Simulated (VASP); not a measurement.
S: single point with PBE+D3(BJ)

System: S, a sheet with vacuum.

```
S
1.0
     3.34137    0.00000    0.00000
    -1.67069    2.89371    0.00000
     0.00000    0.00000   34.23345
S
4
Direct
  0.66667 0.33333 0.27100
  0.33333 0.66667 0.22664
  0.00000 0.00000 0.31322
  0.33333 0.66667 0.35759
```

| Item | Value |
| --- | --- |
| Program | VASP 6.6.1 |
| Task | single point |
| Functional | PBE |
| Dispersion | D3(BJ) |
| Potentials or basis | VASP PAW PBE potentials, release 64 (S) |
| Cutoff | 520 eV |
| k mesh | 6 × 6 × 1 |
| Occupations | gaussian, width 0.1 eV |
| Spin | no spin polarisation |
| Dipole correction | yes |
| Further INCAR settings | ALGO = Normal; EDIFF = 1e-06; NBANDS = 20 |

| Item | Value |
| --- | --- |
| Largest force | 0.013 eV/Å |
| Band gap on the k mesh | zero (bands 12 and 13 overlap by 0.63 eV) |
| Dispersion energy per atom | -0.282 eV |

Forces on the atoms (eV/Å):
```
S    0.000  0.000 -0.013
S    0.000  0.000  0.008
S    0.000  0.000  0.013
S    0.000  0.000 -0.008
```

Levels at points of the mesh, in eV from the Fermi level:
```csv
k point,band 10,band 11,band 12,band 13,band 14,band 15
"(0.00, 0.00, 0.00)",-2.02,-0.31,-0.31,-0.20,1.40,1.42
"(0.50, 0.00, 0.00)",-3.12,-1.01,-0.65,-0.34,2.48,2.54
```

Wall time 110 s on 1 thread of Intel(R) Xeon(R) Platinum 8259CL CPU @ 2.50GHz (Skylake/Cascade Lake), with other jobs on the host, peak memory 0.46 GiB.

Caveat: the k points lie up to 0.36 Å⁻¹ apart, too coarse for converged energies and pressures of a metal.
